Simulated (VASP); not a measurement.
Runs of VASP 6.6.1 on BeSe. The structure is cubic, space group F-43m (No. 216). The conventional cell has a = 5.070 Å, b = 5.070 Å, c = 5.070 Å, α = 90.00°, β = 90.00°, γ = 90.00°. Se (site symmetry -43m) has 4 Be at 2.20 Å within 2.9 Å. Be (site symmetry -43m) has 4 Se at 2.20 Å within 2.9 Å. 

```tsv
task	level	k mesh	cutoff (eV)	tolerance level	purpose	route	gap on the mesh (eV)	V0 of scaled cells (Å³/atom)	B0 (GPa)
band structure	TB-mBJ	6 × 6 × 6	290	screening	bands	KPOINTS_OPT	3.48	-	-
band structure	TB-mBJ	12 × 12 × 12	500	screening	bands	KPOINTS_OPT	3.50	-	-
equation of state	PBE	8 × 8 × 8	320	standard	equation of state	-	-	(a)	75
equation of state	PBE	12 × 12 × 12	650	standard	equation of state	-	-	17.39	75
```

Alike in all rows: potentials or basis VASP PAW PBE potentials, release 64 (Se, Be); no spin polarisation; cell as given; smearing gaussian 0.03 eV.

Fill in the values left out.

(a) 17.40.

Caveats: the cutoff is under 1.25 times the usual one of these potentials, so pressure, stress and relaxed cells hold a basis-set (Pulay) error (at least some runs).

A k mesh can miss the band edges, and the runs leave out spin-orbit coupling on Se.

Wall time of the runs with 2 atoms in the input: PBE equation of state (2 runs), 11 to 74 s each; TB-mBJ band structure (2 runs), 17 s to 2.6 min each. They ran on one MPI rank of Intel Xeon 6975P-C (Granite Rapids). Launch command: `mpirun -np 1 vasp_std > vasp.out`. The times give a sense of scale, and aren't a controlled comparison. The hosts were shared with other jobs.
